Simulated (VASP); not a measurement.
# BaPbO3 in VASP: further runs

The runs below take BaPbO3 through single point, with PBE.

Program: VASP 6.6.1. These are calculated values, not measurements. Logs are shortened: lines on timing, memory, paths and dates and some standing lists are left out, and cuts for length are marked.

### 1 The cell of the first run

The cell holds a slab with vacuum, 10 atoms: a = 6.006 Å, b = 5.639 Å, c = 16.499 Å, α = 90.00°, β = 90.00°, γ = 119.46°.

### 2 Single point, PBE

The input, INCAR:

```
PREC = Accurate
ENCUT = 520
EDIFF = 1E-6
ISMEAR = 0
SIGMA = 0.1
LREAL = F
LASPH = T
NELM = 120
ALGO = Normal
ISIF = 2
LWAVE = F
LCHARG = F
GGA = PE
NBANDS = 53
GGA_COMPAT = F
NELMDL = -8
```

The input, KPOINTS:

```
regular mesh
0
Gamma
  3 3 1
```

The input, POSCAR:

```
BaPbO3
1.0
   -6.0064800000      0.0000000000      0.0000000000
    2.7731600000      4.9100260000      0.0000000000
    0.0000000000      0.0000000000    -16.4985150000
O Ba Pb
6 2 2
Direct
    0.4591382542      0.9442057944      0.7315523852
    0.1525537020      0.3827798468      0.8817112934
    0.6718659463      0.9062803333      0.9158388497
    0.9741716900      0.4128210319      0.7073400849
    0.6647325995      0.3542641118      0.8871450552
    0.9646030141      0.8974490155      0.7550508031
    0.1201531735      0.8410220231      0.8986513029
    0.4891460066      0.4951271134      0.7562668519
    0.8322724971      0.1621659437      0.8113044113
    0.4712726697      0.5753515358      0.9697183050
```

Potentials or basis: VASP PAW PBE potentials, release 64 (O, Ba_sv, Pb_d).

On the command line:

```console
> cat potpaw_PBE.64/O/POTCAR potpaw_PBE.64/Ba_sv/POTCAR potpaw_PBE.64/Pb_d/POTCAR > POTCAR
> mpirun -np 1 vasp_std > vasp.out
```

OUTCAR:

```text
PREC = Accurate
   ENCUT = 520
   EDIFF = 1E-6
   ISMEAR = 0
   LREAL = F
   LASPH = T
   NELM = 120
   ISIF = 2
   GGA = PE
   NELMDL = -8

 ion  position               nearest neighbor table
   1  0.459  0.944  0.732-   9 2.36   8 2.66   8 3.05   7 3.30
   2  0.153  0.383  0.882-   9 2.06  10 2.22   7 2.70   8 2.74   7 2.98
   3  0.672  0.906  0.916-  10 1.87   9 2.15   7 2.91   7 3.16   8 3.32
   4  0.974  0.413  0.707-   9 2.12   8 3.00   8 3.27
   5  0.665  0.354  0.887-   9 2.20  10 2.49   8 2.69   7 2.77   7 3.13
   6  0.965  0.897  0.755-   9 2.21   7 2.62   8 2.63   8 3.29
   7  0.120  0.841  0.899-   6 2.62   2 2.70   5 2.77   3 2.91   2 2.98   5 3.13   3 3.16   1 3.30
                            10 3.34   9 3.38  10 3.61   9 3.63  10 3.79   8 4.00   9 4.00   8 4.05
   8  0.489  0.495  0.756-   6 2.63   1 2.66   5 2.69   2 2.74   4 3.00   1 3.05   4 3.27   6 3.29
                             3 3.32   9 3.41   9 3.52   9 3.55  10 3.56   7 4.00   7 4.05   7 4.30
   9  0.832  0.162  0.811-   2 2.06   4 2.12   3 2.15   5 2.20   6 2.21   1 2.36   7 3.38   8 3.41
                             8 3.52   8 3.55   7 3.63  10 3.93   7 4.00
  10  0.471  0.575  0.970-   3 1.87   2 2.22   5 2.49   7 3.34   8 3.56   7 3.61   7 3.79   9 3.93

  Warning from LATTYP: Monoclinic adjustment (A1->A3, A2->A1, A3->A2)!
  Warning from LATTYP: Got some problem with cell dimensions!
  Tried to take original basis but could not verify dimensions!
  LATTYP: Found a simple monoclinic cell.
 ALAT       =     5.6390399632
 B/A-ratio  =     2.9257666390
 C/A-ratio  =     1.0425544433
 COS(beta)  =    -0.4567405928

  Lattice vectors:

 A1 = (   2.7731600000,   4.9100260000,   0.0000000000)
 A2 = (   0.0000000000,   0.0000000000,  16.4985150000)
 A3 = (   3.2333200000,  -4.9100260000,   0.0000000000)

Analysis of symmetry for initial positions (statically):
=====================================================================
 Subroutine PRICEL returns:
 Original cell was already a primitive cell.

 Routine SETGRP: Setting up the symmetry group for a
 simple monoclinic supercell.

 Subroutine GETGRP returns: Found  1 space group operations
 (whereof  1 operations were pure point group operations)
 out of a pool of  4 trial point group operations.

The static configuration has the point symmetry C_1 .

Analysis of symmetry for dynamics (positions and initial velocities):
=====================================================================
 Subroutine PRICEL returns:
 Original cell was already a primitive cell.

 Routine SETGRP: Setting up the symmetry group for a
 simple monoclinic supercell.

 Subroutine GETGRP returns: Found  1 space group operations
 (whereof  1 operations were pure point group operations)
 out of a pool of  4 trial point group operations.

The dynamic configuration has the point symmetry C_1 .

 Subroutine INISYM returns: Found  1 space group operations
 (whereof  1 operations are pure point group operations),
 and found     1 'primitive' translations

----------------------------------------------------------------------------------------

                                     Primitive cell

  volume of cell :     486.5738

  direct lattice vectors                    reciprocal lattice vectors
    -6.006480000  0.000000000  0.000000000    -0.166486861  0.094031010  0.000000000
     2.773160000  4.910026000  0.000000000     0.000000000  0.203664909  0.000000000
     0.000000000  0.000000000-16.498515000     0.000000000  0.000000000 -0.060611516

  length of vectors
     6.006480000  5.639039963 16.498515000     0.191205925  0.203664909  0.060611516

  position of ions in fractional coordinates (direct lattice)
     0.459138254  0.944205794  0.731552385
     0.152553702  0.382779847  0.881711293
     0.671865946  0.906280333  0.915838850
     0.974171690  0.412821032  0.707340085
     0.664732599  0.354264112  0.887145055
     0.964603014  0.897449016  0.755050803
     0.120153174  0.841022023  0.898651303
     0.489146007  0.495127113  0.756266852
     0.832272497  0.162165944  0.811304411
     0.471272670  0.575351536  0.969718305

  ion indices of the primitive-cell ions
   primitive index   ion index
                 1           1
                 2           2
                 3           3
                 4           4
                 5           5
                 6           6
                 7           7
                 8           8
                 9           9
                10          10

----------------------------------------------------------------------------------------

 KPOINTS: regular mesh

Automatic generation of k-mesh.
 Grid dimensions read from file:
 generate k-points for:    3    3    1

 Generating k-lattice:

  Cartesian coordinates                     Fractional coordinates (reciprocal lattice)
    -0.055495620  0.031343670  0.000000000     0.333333333 -0.000000000  0.000000000
     0.000000000  0.067888303  0.000000000     0.000000000  0.333333333  0.000000000
     0.000000000  0.000000000 -0.060611516     0.000000000  0.000000000  1.000000000

  Length of vectors
     0.063735308  0.067888303  0.060611516

  Shift w.r.t. Gamma in fractional coordinates (k-lattice)
     0.000000000  0.000000000  0.000000000

 Subroutine IBZKPT returns following result:
 ===========================================

 Found      5 irreducible k-points:

 Following reciprocal coordinates:
            Coordinates               Weight
  0.000000  0.000000  0.000000      1.000000
  0.333333  0.000000  0.000000      2.000000
  0.000000  0.333333  0.000000      2.000000
  0.333333  0.333333  0.000000      2.000000
 -0.333333  0.333333  0.000000      2.000000
   k-points           NKPTS =      5   k-points in BZ     NKDIM =      5   number of bands    NBANDS=     53
   number of dos      NEDOS =    301   number of ions     NIONS =     10
   total plane-waves  NPLWV = 254016
   dimension x,y,z NGX =    48 NGY =   42 NGZ =  126
   dimension x,y,z NGXF=    96 NGYF=   84 NGZF=  252
   ions per type =               6   2   2
   NGX,Y,Z   is equivalent  to a cutoff of  13.29, 12.38, 12.70 a.u.
   NGXF,Y,Z  is equivalent  to a cutoff of  26.57, 24.76, 25.39 a.u.
 SYSTEM =  unknown system
   PREC   = accura    normal or accurate (medium, high low for compatibility)
   ISTART =      0    job   : 0-new  1-cont  2-samecut
   ICHARG =      2    charge: 1-file 2-atom 10-const
   ISPIN  =      1    spin polarized calculation?
   LNONCOLLINEAR =      F non collinear calculations
   LSORBIT =      F    spin-orbit coupling
   LASPH  =      T    aspherical Exc in radial PAW
   ENCUT  =  520.0 eV  38.22 Ry    6.18 a.u.  11.17 10.48 30.68*2*pi/ulx,y,z
   NELM   =    120;   NELMIN=  2; NELMDL= -8     # of ELM steps
   EDIFF  = 0.1E-05   stopping-criterion for ELM
   LREAL  =      F    real-space projection
   EDIFFG = 0.1E-04   stopping-criterion for IOM
   NSW    =      0    number of steps for IOM
   IBRION =     -1    ionic relax: 0-MD 1-quasi-New 2-CG
   NFREE  =      0    steps in history (QN), initial steepest desc. (CG)
   ISIF   =      2    stress and relaxation
   ISYM   =      2    0-nonsym 1-usesym 2-fastsym
   POTIM  = 0.5000    time-step for ionic-motion
   TEBEG  =    0.0;   TEEND  =   0.0 temperature during run
   PSTRESS=    0.0 pullay stress
   NELECT =      84.0000    total number of electrons
   NUPDOWN=      -1.0000    fix difference up-down
   EMIN   =  10.00;   EMAX   =-10.00  energy-range for DOS
   EFERMI =   0.00;   METHOD = LEGACY
   ISMEAR =     0;   SIGMA  =   0.10  broadening in eV -4-tet -1-fermi 0-gaus
   EFERMI_NEDOS =   21; number of points for ismear=-14 and -15
   IALGO  =     38    algorithm
   IMIX   =      4    mixing-type and parameters
     AMIX     =   0.40;   BMIX     =  1.00
     AMIX_MAG =   1.60;   BMIX_MAG =  1.00
  volume/ion in A,a.u.               =      48.66       328.36
  Fermi-wavevector in a.u.,A,eV,Ry     =   0.911560  1.722598 11.305635  0.830941
  Thomas-Fermi vector in A             =   2.035853
   LORBIT       =      0    0 simple, 1 ext, 2 COOP (PROOUT), +10 PAW based schemes
   GGA     = PE    functional components
   LHFCALC =     F    Hartree Fock is set to
   AEXX    =    0.0000 exact exchange contribution
   IVDW    =     0    specifies the selected vdW correction
   LEPSILON=     F    determine dielectric tensor
   LRPA    =     F    only Hartree local field effects (RPA)
 non-spin polarized calculation
 Gauss-broadening in eV      SIGMA  =   0.10
  energy-cutoff  :      520.00
  volume of cell :      486.57
 maximum number of plane-waves:     13124
 NGX is ok and might be reduce to    48
   NGX = 23   NGY = 21   NGZ = 61

 number of electron      84.0000000 magnetization

 Free energy of the ion-electron system (eV)
  ---------------------------------------------------
  ext. energy  EPLUGINS =         0.00000000
  ---------------------------------------------------
  free energy    TOTEN  =       -50.44253024 eV

  energy without entropy =      -50.39543157  energy(sigma->0) =      -50.41898091

 E-fermi :  -2.5138     XC(G=0):  -4.3203

 val. band max:       -2.5272965579   @ k =   0.3333   0.3333   0.0000
 cond. band min:      -2.4514898970   @ k =   0.0000   0.3333   0.0000
 fundamental gap:      0.0758066609
 Fermi energy:        -2.5138105894

 k-point     1 :       0.0000    0.0000    0.0000
  band No.  band energies     occupation
      1     -28.6965      2.00000
      2     -27.6102      2.00000
      3     -21.4997      2.00000
      4     -20.2723      2.00000
      5     -19.3449      2.00000
      6     -19.0808      2.00000
[... 45 lines left out ...]
     52       3.3919      0.00000
     53       3.8622      0.00000
[... 222 lines left out ...]
     52       3.8032      0.00000
     53       4.1345      0.00000

------------------------ aborting loop because EDIFF is reached ----------------------------------------

  FORCE on cell =-STRESS in cart. coord.  units (eV):
  Direction    XX          YY          ZZ          XY          YZ          ZX
  --------------------------------------------------------------------------------------
  -------------------------------------------------------------------------------------
  Total        3.9903199     13.0614856      4.1330508     -0.3682356      7.4943105      2.8871359
  in kB       13.1392208     43.0085178     13.6092016     -1.2125165     24.6770692      9.5066855
  external PRESSURE =      23.2523134 kB  Pullay stress =       0.0000000 kB

 VOLUME and BASIS-vectors are now :
 -----------------------------------------------------------------------------
  energy-cutoff  :      520.00
  volume of cell :      486.57
      direct lattice vectors                 reciprocal lattice vectors
    -6.006480000  0.000000000  0.000000000    -0.166486861  0.094031010  0.000000000
     2.773160000  4.910026000  0.000000000     0.000000000  0.203664909  0.000000000
     0.000000000  0.000000000-16.498515000     0.000000000  0.000000000 -0.060611516

 POSITION                                       TOTAL-FORCE (eV/Angst)
 -----------------------------------------------------------------------------------
     -0.13937      4.63607    -12.06953        -0.408844      0.469334     -1.066963
      0.14520      1.87946    -14.54693        -1.490655      1.027219     -0.823466
     -1.52229      4.44986    -15.10998        -1.000020      3.218532      1.978059
     -4.70652      2.02696    -11.67006         0.089004      0.487382     -0.425466
     -3.01027      1.73945    -14.63658         1.310205      1.127948     -0.338929
     -3.30510      4.40650    -12.45722         0.121116      0.364493     -0.814110
      1.61059      4.12944    -14.82641        -0.121182      0.352037      0.847606
     -1.56498      2.43109    -12.47728         0.024985     -0.786238      2.012991
     -4.54932      0.79624    -13.38532         1.914111     -0.491010      1.965143
     -1.23515      2.82499    -15.99891        -0.438720     -5.769697     -3.334865
 -----------------------------------------------------------------------------------
    total drift:                               -0.000630     -0.000291     -0.000944

  FREE ENERGIE OF THE ION-ELECTRON SYSTEM (eV)
  ---------------------------------------------------
  free  energy   TOTEN  =       -50.4425302447 eV

  energy  without entropy=      -50.3954315726  energy(sigma->0) =      -50.41898091
```

It took 6.3 min on 1 thread of Intel Xeon 8481C, shared host; peak memory 0.61 GiB.

Results:

```yaml
Free_energy: -50.4425 eV
Largest_force: 6.679 eV/Å
Band_gap_on_the_k_mesh: zero (bands 42 and 43 overlap by 0.11 eV)
```

Forces in eV/Å, atoms in the order of the input:
```
O   -0.409  0.469 -1.067
O   -1.491  1.027 -0.823
O   -1.000  3.219  1.978
O    0.089  0.487 -0.425
O    1.310  1.128 -0.339
O    0.121  0.364 -0.814
Ba  -0.121  0.352  0.848
Ba   0.025 -0.786  2.013
Pb   1.914 -0.491  1.965
Pb  -0.439 -5.770 -3.335
```

Levels at points of the mesh, in eV from the Fermi level:
```tsv
k point	band 40	band 41	band 42	band 43	band 44	band 45
(0.00, 0.00, 0.00)	-0.16	-0.07	0.10	0.26	2.54	3.00
```

Caveat: the k points lie up to 0.42 Å⁻¹ apart; there is no dipole correction, which matters where the two faces differ; spin-orbit coupling is left out, which moves the levels of the heavy elements.

[end of part 1 of 2]

The gap in the log of VASP goes by the Fermi energy; the results here count the filled bands.